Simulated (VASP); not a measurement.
# FeCo (Pm-3m) in VASP: vibrations by perturbation theory with PBE

Aim: the vibrations by perturbation theory of FeCo with PBE.

All numbers are computed with VASP 6.6.1; they aren't measurements. Logs are shortened: lines on timing, memory, paths and dates and some standing lists are left out, and cuts for length are marked.

**1. The cell of the first run**

It takes space group Pm-3m (No. 221, cubic). Conventional cell: a = 2.845 Å, b = 2.845 Å, c = 2.845 Å, α = 90.00°, β = 90.00°, γ = 90.00°. Fe (site symmetry m-3m) has 8 Co at 2.46 Å and 6 Fe at 2.84 Å within 3.3 Å. Co (site symmetry m-3m) has 8 Fe at 2.46 Å and 6 Co at 2.84 Å within 3.3 Å.

**2. Vibrations by perturbation theory, PBE, collinear spin, ferromagnetic start**

File INCAR:

```
SYSTEM = FeCo
PREC = Accurate
ENCUT = 600
EDIFF = 1E-8
ISMEAR = 0
SIGMA = 0.2
LREAL = .FALSE.
LASPH = .TRUE.
NELM = 200
ALGO = Normal
ISIF = 2
LWAVE = .FALSE.
LCHARG = .TRUE.
ISPIN = 2
MAGMOM = -3.08 -2.01
LORBIT = 11
LMAXMIX = 4
GGA = PE
NBANDS = 20
IBRION = 8
NSW = 1
GGA_COMPAT = .FALSE.
KPAR = 4
```

File KPOINTS:

```
regular mesh
0
G
  20 20 20
  0 0 0
```

File POSCAR:

```
FeCo
1.0
    2.8446392692      0.0000000000      0.0000000000
    0.0000000000      2.8446392692      0.0000000000
    0.0000000000      0.0000000000      2.8446392692
Fe Co
1 1
Direct
    0.5000000000      0.5000000000      0.5000000000
    0.0000000000      0.0000000000      0.0000000000
```

Potentials or basis: VASP PAW PBE potentials, release 64 (Fe, Co).

The run is started by

```
$ cat potpaw_PBE.64/Fe/POTCAR potpaw_PBE.64/Co/POTCAR > POTCAR
$ mpirun -np 4 vasp_std > vasp.out
```

OUTCAR:

```text
SYSTEM = FeCo
   PREC = Accurate
   ENCUT = 600
   EDIFF = 1E-8
   ISMEAR = 0
   LREAL = .FALSE.
   LASPH = .TRUE.
   NELM = 200
   ISIF = 2
   ISPIN = 2
   LORBIT = 11
   GGA = PE
   IBRION = 8
   NSW = 1

 ion  position               nearest neighbor table
   1  0.500  0.500  0.500-   2 2.46   2 2.46   2 2.46   2 2.46   2 2.46   2 2.46   2 2.46   2 2.46

   2  0.000  0.000  0.000-   1 2.46   1 2.46   1 2.46   1 2.46   1 2.46   1 2.46   1 2.46   1 2.46

  LATTYP: Found a simple cubic cell.
 ALAT       =     2.8446392692

  Lattice vectors:

 A1 = (   2.8446392692,   0.0000000000,   0.0000000000)
 A2 = (   0.0000000000,   2.8446392692,   0.0000000000)
 A3 = (   0.0000000000,   0.0000000000,   2.8446392692)

Analysis of symmetry for initial positions (statically):
=====================================================================
 Subroutine PRICEL returns:
 Original cell was already a primitive cell.

 Routine SETGRP: Setting up the symmetry group for a
 simple cubic supercell.

 Subroutine GETGRP returns: Found 48 space group operations
 (whereof 48 operations were pure point group operations)
 out of a pool of 48 trial point group operations.

The static configuration has the point symmetry O_h .

Analysis of symmetry for dynamics (positions and initial velocities):
=====================================================================
 Subroutine PRICEL returns:
 Original cell was already a primitive cell.

 Routine SETGRP: Setting up the symmetry group for a
 simple cubic supercell.

 Subroutine GETGRP returns: Found 48 space group operations
 (whereof 48 operations were pure point group operations)
 out of a pool of 48 trial point group operations.

The dynamic configuration has the point symmetry O_h .

Analysis of structural, dynamic, and magnetic symmetry:
=====================================================================
 Subroutine PRICEL returns:
 Original cell was already a primitive cell.

 Routine SETGRP: Setting up the symmetry group for a
 simple cubic supercell.

 Subroutine GETGRP returns: Found 48 space group operations
 (whereof 48 operations were pure point group operations)
 out of a pool of 48 trial point group operations.

The overall configuration has the point symmetry O_h .

 Subroutine INISYM returns: Found 48 space group operations
 (whereof 48 operations are pure point group operations),
 and found     1 'primitive' translations

----------------------------------------------------------------------------------------

                                     Primitive cell

  volume of cell :      23.0187

  direct lattice vectors                    reciprocal lattice vectors
     2.844639269  0.000000000  0.000000000     0.351538422  0.000000000  0.000000000
     0.000000000  2.844639269  0.000000000     0.000000000  0.351538422  0.000000000
     0.000000000  0.000000000  2.844639269     0.000000000  0.000000000  0.351538422

  length of vectors
     2.844639269  2.844639269  2.844639269     0.351538422  0.351538422  0.351538422

  position of ions in fractional coordinates (direct lattice)
     0.500000000  0.500000000  0.500000000
     0.000000000  0.000000000  0.000000000

  ion indices of the primitive-cell ions
   primitive index   ion index
                 1           1
                 2           2

----------------------------------------------------------------------------------------

 KPOINTS: regular mesh

[... 112 lines left out ...]
  ext. energy  EPLUGINS =         0.00000000
  ---------------------------------------------------
  free energy    TOTEN  =       -15.41680802 eV

  energy without entropy =      -15.38777683  energy(sigma->0) =      -15.40229242

 E-fermi :   8.0827     XC(G=0): -13.0474

 val. band max:        8.0771133724   @ k =   0.4500   0.1500   0.1500
 cond. band min:       8.0864051660   @ k =   0.3000   0.2500   0.0000
 fundamental gap:      0.0092917935
 Fermi energy:         8.0827184166

 spin component 1

 k-point     1 :       0.0000    0.0000    0.0000
  band No.  band energies     occupation
      1      -0.7780      1.00000
      2       4.5830      1.00000
      3       4.5831      1.00000
      4       6.9093      1.00000
      5       6.9093      1.00000
      6       6.9093      1.00000
[... 541 lines left out ...]
     19      31.4129      0.00000
     20      31.7760      0.00000

 [... further k-points ...]

 spin component 2

 k-point     1 :       0.0000    0.0000    0.0000
  band No.  band energies     occupation
      1      -0.9241      1.00000
      2       2.6978      1.00000
      3       2.6978      1.00000
      4       4.9963      1.00000
      5       4.9963      1.00000
      6       4.9963      1.00000
[... 544 lines left out ...]
 [... further k-points ...]

------------------------ aborting loop because EDIFF is reached ----------------------------------------

  FORCE on cell =-STRESS in cart. coord.  units (eV):
  Direction    XX          YY          ZZ          XY          YZ          ZX
  --------------------------------------------------------------------------------------
  -------------------------------------------------------------------------------------
  Total       -0.0896882     -0.0896882     -0.0896882     -0.0000000      0.0000000     -0.0000000
  in kB       -6.2425856     -6.2425856     -6.2425856     -0.0000000      0.0000000     -0.0000000
  external PRESSURE =      -6.2425856 kB  Pullay stress =       0.0000000 kB

 VOLUME and BASIS-vectors are now :
 -----------------------------------------------------------------------------
  energy-cutoff  :      600.00
  volume of cell :       23.02
      direct lattice vectors                 reciprocal lattice vectors
     2.844639269  0.000000000  0.000000000     0.351538422  0.000000000  0.000000000
     0.000000000  2.844639269  0.000000000     0.000000000  0.351538422  0.000000000
     0.000000000  0.000000000  2.844639269     0.000000000  0.000000000  0.351538422

 POSITION                                       TOTAL-FORCE (eV/Angst)
 -----------------------------------------------------------------------------------
      1.42232      1.42232      1.42232         0.000000      0.000000      0.000000
      0.00000      0.00000      0.00000         0.000000      0.000000      0.000000
 -----------------------------------------------------------------------------------
    total drift:                                0.000000      0.000000     -0.000000

  FREE ENERGIE OF THE ION-ELECTRON SYSTEM (eV)
  ---------------------------------------------------
  free  energy   TOTEN  =       -15.4168080221 eV

  energy  without entropy=      -15.3877768259  energy(sigma->0) =      -15.40229242

[... ionic steps 2 to 3 ...]

--------------------------------------- Ionic step        4  -------------------------------------------

------------------------ aborting loop because EDIFF is reached ----------------------------------------

[... ionic steps 5 to 6 ...]

--------------------------------------- Ionic step        7  -------------------------------------------

 Free energy of the ion-electron system (eV)
  ---------------------------------------------------
  ---------------------------------------------------
  free energy    TOTEN  =        -0.16328808 eV

  energy without entropy =       -0.16328815

------------------------ aborting loop because EDIFF is reached ----------------------------------------

 INTERNAL STRAIN TENSOR  FOR ION    2  DIRECTION 1   (eV/Angst):
 -----------------------------------------------------------------------------
     0.02188 -0.00000  0.00000
    -0.00000 -0.01207  0.00000
     0.00000  0.00000 -0.01207

 INTERNAL STRAIN TENSOR FOR ION    2 for displacements in x,y,z  (eV/Angst):
          X           Y           Z          XY          YZ          ZX
  --------------------------------------------------------------------------------
  x     0.00000     0.00000     0.00000     0.00000     0.00000     0.00000
  y     0.00000     0.00000     0.00000     0.00000     0.00000     0.00000
  z     0.00000     0.00000     0.00000     0.00000     0.00000     0.00000

 SECOND DERIVATIVES (NOT SYMMETRIZED)
 ------------------------------------
               1X          1Y          1Z          2X          2Y          2Z
  1X    -6.060591   -0.000000    0.000000    6.060591    0.000000   -0.000000
  1Y    -0.000000   -6.060591    0.000000    0.000000    6.060591   -0.000000
  1Z    -0.000000   -0.000000   -6.060591    0.000000    0.000000    6.060591
  2X     6.046522   -0.000000    0.000000   -6.046522    0.000000    0.000000
  2Y    -0.000000    6.046522    0.000000    0.000000   -6.046522    0.000000
  2Z     0.000000    0.000000    6.046522    0.000000    0.000000   -6.046522

 Eigenvectors and eigenvalues of the dynamical matrix
 ----------------------------------------------------

   1 f  =    7.183181 THz    45.133257 2PiTHz  239.605124 cm-1    29.707236 meV
             X         Y         Z           dx          dy          dz
      1.422320  1.422320  1.422320    -0.716954    0.000000   -0.000000
      0.000000  0.000000  0.000000     0.697120   -0.000000   -0.000000
[... 21 lines left out ...]
   6 f/i=    0.004172 THz     0.026213 2PiTHz    0.139159 cm-1     0.017253 meV
             X         Y         Z           dx          dy          dz
      1.422320  1.422320  1.422320     0.642625   -0.264720    0.054156
      0.000000  0.000000  0.000000     0.660909   -0.272251    0.055697

--------------------------------------------------------------------------------------------------------

 ELASTIC MODULI CONTR FROM IONIC RELAXATION (kBar)
 Direction    XX          YY          ZZ          XY          YZ          ZX
 --------------------------------------------------------------------------------
 XX           0.0000      0.0000      0.0000      0.0000      0.0000      0.0000
 YY           0.0000      0.0000      0.0000      0.0000      0.0000      0.0000
 ZZ           0.0000      0.0000      0.0000      0.0000      0.0000      0.0000
 XY           0.0000      0.0000      0.0000      0.0000      0.0000      0.0000
 YZ           0.0000      0.0000      0.0000      0.0000      0.0000      0.0000
 ZX           0.0000      0.0000      0.0000      0.0000      0.0000      0.0000
 --------------------------------------------------------------------------------

 total charge

# of ion       s       p       d       tot
------------------------------------------
    1        0.472   0.526   6.154   7.152
    2        0.483   0.510   7.242   8.235
--------------------------------------------------
tot          0.955   1.035  13.396  15.387

 magnetization (x)

# of ion       s       p       d       tot
------------------------------------------
    1       -0.000   0.045  -2.809  -2.764
    2        0.011   0.055  -1.818  -1.752
--------------------------------------------------
tot          0.011   0.099  -4.627  -4.517
```

Wall time 5.1 min (4 MPI ranks of Intel Xeon 6975P-C (Granite Rapids), shared host); peak memory 1.4 GiB.

What came out:

| Property | Result |
| --- | --- |
| Net moment | -4.50 μB per cell |
| Site moments | Fe -2.76; Co -1.75 μB |
| Valence electrons inside the program's atomic spheres | Fe 7.15; Co 8.23 |
| Highest phonon frequency at Γ | 240 cm⁻¹ |

Phonon frequencies in cm⁻¹ (negative: imaginary):
| q point | frequencies |
| --- | --- |
| (0.000, 0.000, 0.000) | 0 0 0 240 240 240 |
